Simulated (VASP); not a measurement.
Wanted: the native input for a VASP 6.6.1 run.

| Property | Result |
| --- | --- |
| Task | single point |
| Functional | PBE |
| Potentials or basis | VASP PAW PBE potentials, release 64 (Si, Cl) |
| Cutoff | 500 eV |
| k mesh | 5 × 5 × 5 |
| Occupations | gaussian, width 0.2 eV |
| Spin | no spin polarisation |
| Dipole correction | no |
| Further INCAR settings | ALGO = Normal; EDIFF = 1e-06; NBANDS = 20 |

The structure of Si4Cl lies in POSCAR:

```
Si4Cl
1.0
   -1.9265623525      3.5241458015      3.5904520600
    1.9265623525     -3.5241458015      3.5904520600
    1.9265623525      3.5241458015     -3.5904520600
Si Cl
4 1
Direct
    0.4982766003      0.3230280985      0.1752485018
    0.1477795967      0.3230280985      0.8247514982
    0.8522204033      0.6769719015      0.1752485018
    0.5017233997      0.6769719015      0.8247514982
    0.0000000000      0.0000000000      0.0000000000
```

The cell was generated, and may not be a known phase.

One way to write it, as run:

INCAR

```
ALGO = Normal ; EDIFF = 1E-6
ENCUT = 500 ; GGA = PE
GGA_COMPAT = False ; ISIF = 2
ISMEAR = 0 ; LASPH = True
LCHARG = False ; LREAL = False
LWAVE = False ; NBANDS = 20
NELM = 120 ; PREC = Accurate
SIGMA = 0.2
```

KPOINTS

```
k-points
0
Gamma
  5 5 5
```

Potentials or basis: VASP PAW PBE potentials, release 64 (Si, Cl).

The run is started by

```bash
$ cat potpaw_PBE.64/Si/POTCAR potpaw_PBE.64/Cl/POTCAR > POTCAR
$ mpirun -np 1 vasp_std > vasp.out
```

Results of the run:

```json
{"Pressure": "0.2 GPa", "Largest force": "0.086 eV/Å", "Band gap on the k mesh": "zero (an odd number of electrons rules out a gap without spin polarisation)"}
```

Caveat: the k points lie up to 0.37 Å⁻¹ apart, too coarse for converged energies and pressures of a metal; an odd number of electrons without spin polarisation forces a metal; a magnetic or distorted state may lie lower.

It took 42 s on 1 thread of Intel Xeon 8481C, with other jobs on the host, peak memory 0.24 GiB.
